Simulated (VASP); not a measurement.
Lu2SiF2, 5 atoms in the cell. Symmetry: P-6m2, No. 187, hexagonal system. Conventional cell: a = 4.210 Å, b = 4.210 Å, c = 6.681 Å, α = 90.00°, β = 90.00°, γ = 120.00°. Lu (site symmetry 3m) has 3 Si at 2.87 Å and 6 F at 2.87 to 3.04 Å and 2 Lu at 3.03 to 3.65 Å within 3.8 Å. Within 3.2 Å of Si (site symmetry -6m2) lie 3 F at 2.43 Å and 6 Lu at 2.87 Å. F (site symmetry -6m2) has 6 Lu at 3.04 Å and 2 Si at 3.34 Å and 12 F at 4.13 to 4.21 Å within 4.3 Å. Within 3.2 Å of F (site symmetry -6m2) lie 3 Si at 2.43 Å and 6 Lu at 2.87 Å. 

| Quantity | Value |
| --- | --- |
| Program | VASP 6.6.1 |
| Task | single point |
| Functional | PBE |
| Potentials or basis | VASP PAW PBE potentials, release 64 (Lu, Si, F) |
| Cutoff | 600 eV |
| k mesh | 12 × 12 × 6 |
| Occupations | gaussian, width 0.1 eV |
| Spin | no spin polarisation |
| Dipole correction | no |
| Further INCAR settings | ALGO = Normal; EDIFF = 1e-06; NBANDS = 42 |

Potentials or basis: VASP PAW PBE potentials, release 64 (Lu, Si, F).

Launch:

```console
$ cat potpaw_PBE.64/Lu/POTCAR potpaw_PBE.64/Si/POTCAR potpaw_PBE.64/F/POTCAR > POTCAR
$ mpirun -np 1 vasp_std > vasp.out
```

Hardware: 1 thread of Intel(R) Xeon(R) Processor (Emerald Rapids) (shared host).

Task: How long does it take, and how much memory?

Result: Run time: 6.9 min on 1 thread of Intel(R) Xeon(R) Processor (Emerald Rapids), with other jobs on the host, peak memory 0.51 GiB. Counts: scf iterations 16, k points 76.
